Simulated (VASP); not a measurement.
# SrLi2BS4 (I-42m) in VASP: a series of runs

Aim: see how the results for SrLi2BS4 move with the level of theory and the settings. Levels: PBE+D3(BJ), PBE. Tasks: single point.

Program: VASP 6.6.1. These are calculated values, not measurements. Logs are shortened: lines on timing, memory, paths and dates and some standing lists are left out, and cuts for length are marked.

**1. The cell of the first run**

The structure is tetragonal, space group I-42m (No. 121). The conventional cell has a = 6.357 Å, b = 6.357 Å, c = 7.559 Å, α = 90.00°, β = 90.00°, γ = 90.00°. Within 3.0 Å of B (site symmetry -42m) lie 4 S at 2.26 Å. Sr (site symmetry -42m) has 8 S at 2.94 to 3.10 Å and 8 Li at 3.70 Å and 2 B at 3.78 Å within 3.9 Å. Within 3.1 Å of Li (site symmetry -4) lie 4 S at 2.36 Å. S (site symmetry m) has 1 B at 2.26 Å and 2 Li at 2.36 Å and 2 Sr at 2.94 to 3.10 Å within 3.2 Å.

**2. Single point, PBE+D3(BJ)**

INCAR

```
SYSTEM = SrLi2BS4
  PREC = Accurate
  ENCUT = 520
  EDIFF = 1E-7
  ISMEAR = 1
  SIGMA = 0.1468
  LREAL = .FALSE.
  LASPH = .TRUE.
  NELM = 60
  ALGO = Normal
  ISIF = 2
  LWAVE = .FALSE.
  LCHARG = .FALSE.
  GGA = PE
  IVDW = 12
  NBANDS = 32
```

KPOINTS

```
regular mesh
0
G
  4 4 4
  0 0 0
```

POSCAR

```
SrLi2BS4
1.0
   -3.1784870000      3.1784870000      3.7794360000
    3.1784870000     -3.1784870000      3.7794360000
    3.1784870000      3.1784870000     -3.7794360000
B Sr Li S
1 1 2 4
Direct
    0.0000000000      0.0000000000      0.0000000000
    0.5000000000      0.5000000000      0.0000000000
    0.2500000000      0.7500000000      0.5000000000
    0.7500000000      0.2500000000      0.5000000000
    0.0352600000      0.0352600000      0.4132000000
    0.9647400000      0.3779400000      0.0000000000
    0.6220600000      0.6220600000      0.5868000000
    0.3779400000      0.9647400000      0.0000000000
```

Potentials or basis: VASP PAW PBE potentials, release 64 (B, Sr_sv, Li_sv, S).

The run is started by

```sh
cat potpaw_PBE.64/B/POTCAR potpaw_PBE.64/Sr_sv/POTCAR potpaw_PBE.64/Li_sv/POTCAR potpaw_PBE.64/S/POTCAR > POTCAR
mpirun -np 1 vasp_std > vasp.out
```

OUTCAR:

```text
SYSTEM = SrLi2BS4
   PREC = Accurate
   ENCUT = 520
   EDIFF = 1E-7
   ISMEAR = 1
   LREAL = .FALSE.
   LASPH = .TRUE.
   NELM = 60
   ISIF = 2
   GGA = PE
   IVDW = 12
 IVDW          = 12

 ion  position               nearest neighbor table
   1  0.000  0.000  0.000-   5 2.26   6 2.26   7 2.26   8 2.26
   2  0.500  0.500  0.000-   7 2.94   6 2.94   8 2.94   5 2.94   5 3.10   7 3.10   8 3.10   6 3.10
                             4 3.70   3 3.70   3 3.70   4 3.70   3 3.70   3 3.70   4 3.70   4 3.70
   3  0.250  0.750  0.500-   5 2.36   7 2.36   8 2.36   6 2.36   2 3.70   2 3.70   2 3.70   2 3.70

   4  0.750  0.250  0.500-   5 2.36   6 2.36   7 2.36   8 2.36   2 3.70   2 3.70   2 3.70   2 3.70

   5  0.035  0.035  0.413-   1 2.26   3 2.36   4 2.36   2 2.94   2 3.10
   6  0.965  0.378  0.000-   1 2.26   3 2.36   4 2.36   2 2.94   2 3.10
   7  0.622  0.622  0.587-   1 2.26   3 2.36   4 2.36   2 2.94   2 3.10
   8  0.378  0.965  0.000-   1 2.26   4 2.36   3 2.36   2 2.94   2 3.10

  LATTYP: Found a body centered tetragonal cell.
 ALAT       =     6.3569740000
 C/A-ratio  =     1.1890676287

  Lattice vectors:

 A1 = (  -3.1784870000,   3.1784870000,   3.7794360000)
 A2 = (   3.1784870000,  -3.1784870000,   3.7794360000)
 A3 = (   3.1784870000,   3.1784870000,  -3.7794360000)

Analysis of symmetry for initial positions (statically):
=====================================================================
 Subroutine PRICEL returns:
 Original cell was already a primitive cell.

 Routine SETGRP: Setting up the symmetry group for a
 body centered tetragonal supercell.

 Subroutine GETGRP returns: Found  8 space group operations
 (whereof  8 operations were pure point group operations)
 out of a pool of 16 trial point group operations.

The static configuration has the point symmetry D_2d.

Analysis of symmetry for dynamics (positions and initial velocities):
=====================================================================
 Subroutine PRICEL returns:
 Original cell was already a primitive cell.

 Routine SETGRP: Setting up the symmetry group for a
 body centered tetragonal supercell.

 Subroutine GETGRP returns: Found  8 space group operations
 (whereof  8 operations were pure point group operations)
 out of a pool of 16 trial point group operations.

The dynamic configuration has the point symmetry D_2d.

 Subroutine INISYM returns: Found  8 space group operations
 (whereof  8 operations are pure point group operations),
 and found     1 'primitive' translations

----------------------------------------------------------------------------------------

                                     Primitive cell

  volume of cell :     152.7312

  direct lattice vectors                    reciprocal lattice vectors
    -3.178487000  3.178487000  3.779436000     0.000000000  0.157307549  0.132294872
     3.178487000 -3.178487000  3.779436000     0.157307549  0.000000000  0.132294872
     3.178487000  3.178487000 -3.779436000     0.157307549  0.157307549  0.000000000

  length of vectors
     5.872792836  5.872792836  5.872792836     0.205542205  0.205542205  0.222466469

  position of ions in fractional coordinates (direct lattice)
     0.000000000  0.000000000  0.000000000
     0.500000000  0.500000000  0.000000000
     0.250000000  0.750000000  0.500000000
     0.750000000  0.250000000  0.500000000
     0.035260000  0.035260000  0.413200000
     0.964740000  0.377940000  0.000000000
     0.622060000  0.622060000  0.586800000
     0.377940000  0.964740000  0.000000000

  ion indices of the primitive-cell ions
   primitive index   ion index
                 1           1
                 2           2
                 3           3
                 4           4
                 5           5
                 6           6
                 7           7
                 8           8

----------------------------------------------------------------------------------------

 KPOINTS: regular mesh

Automatic generation of k-mesh.
 Grid dimensions read from file:
 generate k-points for:    4    4    4

 Generating k-lattice:

  Cartesian coordinates                     Fractional coordinates (reciprocal lattice)
     0.000000000  0.039326887  0.033073718     0.250000000 -0.000000000  0.000000000
     0.039326887  0.000000000  0.033073718    -0.000000000  0.250000000  0.000000000
     0.039326887  0.039326887  0.000000000     0.000000000  0.000000000  0.250000000

  Length of vectors
     0.051385551  0.051385551  0.055616617

  Shift w.r.t. Gamma in fractional coordinates (k-lattice)
     0.000000000  0.000000000  0.000000000

 Subroutine IBZKPT returns following result:
 ===========================================

 Found     13 irreducible k-points:

 Following reciprocal coordinates:
            Coordinates               Weight
  0.000000  0.000000  0.000000      1.000000
  0.250000  0.000000  0.000000      8.000000
  0.500000  0.000000  0.000000      4.000000
  0.250000  0.250000  0.000000      8.000000
  0.500000  0.250000  0.000000     16.000000
 -0.250000  0.250000  0.000000      4.000000
  0.500000  0.500000  0.000000      2.000000
  0.250000  0.250000  0.250000      2.000000
 -0.250000  0.250000  0.250000      4.000000
  0.500000  0.500000  0.250000      4.000000
 -0.250000  0.500000  0.250000      8.000000
 -0.250000 -0.250000  0.250000      2.000000
  0.500000  0.500000  0.500000      1.000000
   k-points           NKPTS =     13   k-points in BZ     NKDIM =     13   number of bands    NBANDS=     32
   number of dos      NEDOS =    301   number of ions     NIONS =      8
   total plane-waves  NPLWV = 110592
   dimension x,y,z NGX =    48 NGY =   48 NGZ =   48
   dimension x,y,z NGXF=    96 NGYF=   96 NGZF=   96
   ions per type =               1   1   2   4
   NGX,Y,Z   is equivalent  to a cutoff of  13.59, 13.59, 13.59 a.u.
   NGXF,Y,Z  is equivalent  to a cutoff of  27.18, 27.18, 27.18 a.u.
 SYSTEM =  SrLi2BS4
   PREC   = accura    normal or accurate (medium, high low for compatibility)
   ISTART =      0    job   : 0-new  1-cont  2-samecut
   ICHARG =      2    charge: 1-file 2-atom 10-const
   ISPIN  =      1    spin polarized calculation?
   LNONCOLLINEAR =      F non collinear calculations
   LSORBIT =      F    spin-orbit coupling
   LASPH  =      T    aspherical Exc in radial PAW
   ENCUT  =  520.0 eV  38.22 Ry    6.18 a.u.  10.92 10.92 10.92*2*pi/ulx,y,z
   NELM   =     60;   NELMIN=  2; NELMDL= -5     # of ELM steps
   EDIFF  = 0.1E-06   stopping-criterion for ELM
   LREAL  =      F    real-space projection
   EDIFFG = 0.1E-05   stopping-criterion for IOM
   NSW    =      0    number of steps for IOM
   IBRION =     -1    ionic relax: 0-MD 1-quasi-New 2-CG
   NFREE  =      0    steps in history (QN), initial steepest desc. (CG)
   ISIF   =      2    stress and relaxation
   ISYM   =      2    0-nonsym 1-usesym 2-fastsym
   POTIM  = 0.5000    time-step for ionic-motion
   TEBEG  =    0.0;   TEEND  =   0.0 temperature during run
   PSTRESS=    0.0 pullay stress
   NELECT =      43.0000    total number of electrons
   NUPDOWN=      -1.0000    fix difference up-down
   EMIN   =  10.00;   EMAX   =-10.00  energy-range for DOS
   EFERMI =   0.00;   METHOD = LEGACY
   ISMEAR =     1;   SIGMA  =   0.15  broadening in eV -4-tet -1-fermi 0-gaus
   EFERMI_NEDOS =   21; number of points for ismear=-14 and -15
   IALGO  =     38    algorithm
   IMIX   =      4    mixing-type and parameters
     AMIX     =   0.40;   BMIX     =  1.00
     AMIX_MAG =   1.60;   BMIX_MAG =  1.00
  volume/ion in A,a.u.               =      19.09       128.84
  Fermi-wavevector in a.u.,A,eV,Ry     =   1.072972  2.027623 15.663962  1.151269
  Thomas-Fermi vector in A             =   2.208758
   LORBIT       =      0    0 simple, 1 ext, 2 COOP (PROOUT), +10 PAW based schemes
   GGA     = PE    functional components
   LHFCALC =     F    Hartree Fock is set to
   AEXX    =    0.0000 exact exchange contribution
   IVDW    =    12    specifies the selected vdW correction
   LEPSILON=     F    determine dielectric tensor
   LRPA    =     F    only Hartree local field effects (RPA)
 non-spin polarized calculation
 Methfessel and Paxton  Order N= 1 SIGMA  =   0.15
  energy-cutoff  :      520.00
  volume of cell :      152.73
 maximum number of plane-waves:      4174
 NGX is ok and might be reduce to    48

 number of electron      43.0000003 magnetization

 Free energy of the ion-electron system (eV)
  ---------------------------------------------------
  ext. energy  EPLUGINS =         0.00000000
  ---------------------------------------------------
  free energy    TOTEN  =       -34.90330564 eV

  energy without entropy =      -34.89439251  energy(sigma->0) =      -34.90033460

 E-fermi :   2.0861     XC(G=0):  -9.0880

 val. band max:        2.0801146785   @ k =   0.2500   0.0000   0.0000
 cond. band min:       2.1307753275   @ k =   0.0000   0.0000   0.0000
 fundamental gap:      0.0506606490
 Fermi energy:         2.0860785884

 k-point     1 :       0.0000    0.0000    0.0000
  band No.  band energies     occupation
      1     -41.9549      2.00000
      2     -41.9542      2.00000
      3     -31.0951      2.00000
      4     -13.2190      2.00000
      5     -13.2190      2.00000
      6     -13.2099      2.00000
[... 24 lines left out ...]
     31       9.1640      0.00000
     32       9.1640      0.00000

 k-point     2 :       0.2500    0.0000    0.0000
  band No.  band energies     occupation
      1     -41.9548      2.00000
      2     -41.9543      2.00000
      3     -31.0949      2.00000
      4     -13.2597      2.00000
      5     -13.2332      2.00000
      6     -13.2113      2.00000
[... 24 lines left out ...]
     31       9.2596      0.00000
     32       9.8395      0.00000
[... 348 lines left out ...]
     31       9.3525      0.00000
     32       9.7930      0.00000

 k-point    13 :       0.5000    0.5000    0.5000
  band No.  band energies     occupation
      1     -41.9547      2.00000
      2     -41.9546      2.00000
      3     -31.0945      2.00000
      4     -13.2971      2.00000
      5     -13.2785      2.00000
      6     -13.2785      2.00000
[... 24 lines left out ...]
     31       9.6396      0.00000
     32      10.1642      0.00000

------------------------ aborting loop because EDIFF is reached ----------------------------------------

 Edisp (eV)   -2.13283

 E8    (eV) :    -0.8724

  FORCE on cell =-STRESS in cart. coord.  units (eV):
  Direction    XX          YY          ZZ          XY          YZ          ZX
  --------------------------------------------------------------------------------------
  -------------------------------------------------------------------------------------
  Total      -5.13561    -5.13561    -7.50336     0.00000     0.00000     0.00000
  in kB     -53.87350   -53.87350   -78.71151     0.00000     0.00000     0.00000
  external pressure =      -62.15 kB  Pullay stress =        0.00 kB

 VOLUME and BASIS-vectors are now :
 -----------------------------------------------------------------------------
  energy-cutoff  :      520.00
  volume of cell :      152.73
      direct lattice vectors                 reciprocal lattice vectors
    -3.178487000  3.178487000  3.779436000     0.000000000  0.157307549  0.132294872
     3.178487000 -3.178487000  3.779436000     0.157307549  0.000000000  0.132294872
     3.178487000  3.178487000 -3.779436000     0.157307549  0.157307549  0.000000000

 POSITION                                       TOTAL-FORCE (eV/Angst)
 -----------------------------------------------------------------------------------
      0.00000      0.00000      0.00000         0.000000     -0.000000      0.000000
      0.00000      0.00000      3.77944         0.000000     -0.000000      0.000000
      3.17849      0.00000      1.88972         0.000000     -0.000000      0.000000
      0.00000      3.17849      1.88972         0.000000     -0.000000      0.000000
      1.31335      1.31335     -1.29514        -1.678109     -1.678109      1.588218
     -1.86514      1.86514      5.07457        -1.678109      1.678109     -1.588218
      1.86514      1.86514      2.48430         1.678109      1.678109      1.588218
      1.86514     -1.86514      5.07457         1.678109     -1.678109     -1.588218
 -----------------------------------------------------------------------------------
    total drift:                               -0.000001     -0.000001     -0.000000

  FREE ENERGIE OF THE ION-ELECTRON SYSTEM (eV)
  ---------------------------------------------------
  free  energy   TOTEN  =       -37.0361381484 eV

  energy  without entropy=      -37.0272250141  energy(sigma->0) =      -37.03316710
```

It took 1.7 min on 1 thread of Oxide Virtual Turin-like, shared host; peak memory 0.31 GiB.

What came out:

```
Free energy                : -37.0361 eV
Largest force              : 2.856 eV/Å
Band gap on the k mesh     : zero (an odd number of electrons rules out a gap without spin polarisation)
Dispersion energy per atom : -0.267 eV
```

Forces on the atoms (eV/Å):
```
B    0.000  0.000  0.000
Sr   0.000  0.000  0.000
Li   0.000  0.000  0.000
Li   0.000  0.000  0.000
S   -1.678 -1.678  1.588
S   -1.678  1.678 -1.588
S    1.678  1.678  1.588
S    1.678 -1.678 -1.588
```

Caveat: the cutoff is under 1.25 times the usual one of these potentials, so pressure, stress and relaxed cells hold a basis-set (Pulay) error; three body term missing; an odd number of electrons without spin polarisation forces a metal; a magnetic or distorted state may lie lower.

**3. Single point, PBE, collinear spin, zero start**

INCAR

```
SYSTEM = SrLi2BS4
ALGO = Normal
EDIFF = 1E-7
ENCUT = 520
GGA = PE
ISIF = 2
ISMEAR = 0
ISPIN = 2
LASPH = .TRUE.
LCHARG = .TRUE.
LELF = .TRUE.
LORBIT = 11
LREAL = .FALSE.
LVHAR = .TRUE.
LWAVE = .FALSE.
MAGMOM = 0 0 0 0 0 0 0 0
NBANDS = 36
NELM = 150
PREC = Accurate
SIGMA = 0.15
```

KPOINTS

```
k-points
0
G
  4 4 4
  0 0 0
```

POSCAR is that of step 2.

Potentials or basis: VASP PAW PBE potentials, release 64 (B, Sr_sv, Li_sv, S).

The run is started by

```sh
cat potpaw_PBE.64/B/POTCAR potpaw_PBE.64/Sr_sv/POTCAR potpaw_PBE.64/Li_sv/POTCAR potpaw_PBE.64/S/POTCAR > POTCAR
mpirun -np 1 vasp_std > vasp.out
```

It took 5 min on 1 thread of Oxide Virtual Turin-like, shared host; peak memory 0.42 GiB.

The run converged. Its results:

* Free energy: -34.9460 eV
* Largest force: 2.850 eV/Å
* Net moment: 0.00 μB per cell
* Valence electrons inside the program's atomic spheres: B 1.36; Sr 8.02; Li 2.09; S 3.69

Forces in eV/Å, atoms in the order of the input:
```
B    0.000  0.000  0.000
Sr   0.000  0.000  0.000
Li   0.000  0.000  0.000
Li   0.000  0.000  0.000
S   -1.675 -1.675  1.585
S   -1.675  1.675 -1.585
S    1.675  1.675  1.585
S    1.675 -1.675 -1.585
```

Levels at points of the mesh, in eV from the Fermi level:
Spin up:
| k point | band 18 | band 19 | band 20 | band 21 | band 22 | band 23 | band 24 | band 25 | band 26 | band 27 |
| --- | --- | --- | --- | --- | --- | --- | --- | --- | --- | --- |
| (0.00, 0.00, 0.00) | -0.71 | -0.63 | 0.02 | 0.13 | 0.13 | 3.80 | 4.34 | 5.32 | 5.38 | 5.72 |
| (0.50, 0.00, 0.00) | -1.01 | -0.90 | -0.52 | -0.22 | -0.08 | 3.24 | 4.00 | 5.06 | 5.44 | 5.70 |
| (0.50, 0.50, 0.00) | -1.11 | -0.90 | -0.76 | -0.69 | -0.09 | 3.43 | 4.28 | 4.99 | 5.31 | 5.38 |
| (0.50, 0.50, 0.50) | -1.49 | -1.33 | -0.06 | -0.06 | 0.50 | 2.37 | 4.54 | 4.54 | 4.77 | 6.46 |
Spin down:
```
           k point  band 20  band 21  band 22  band 23  band 24  band 25
(0.00, 0.00, 0.00)     0.02     0.13     0.13     3.80     4.34     5.32
(0.50, 0.00, 0.00)    -0.52    -0.22    -0.08     3.24     4.00     5.06
(0.50, 0.50, 0.00)    -0.76    -0.69    -0.09     3.43     4.28     4.99
(0.50, 0.50, 0.50)    -0.06    -0.06     0.50     2.37     4.54     4.54
```

Caveat: the cutoff is under 1.25 times the usual one of these potentials, so pressure, stress and relaxed cells hold a basis-set (Pulay) error; no moment was typed at the start, so none could form; forces of over 1 eV/Å act on the atoms, so gaps and moduli don't describe the material at rest.

The gap in the log of VASP goes by the Fermi energy; the results here count the filled bands.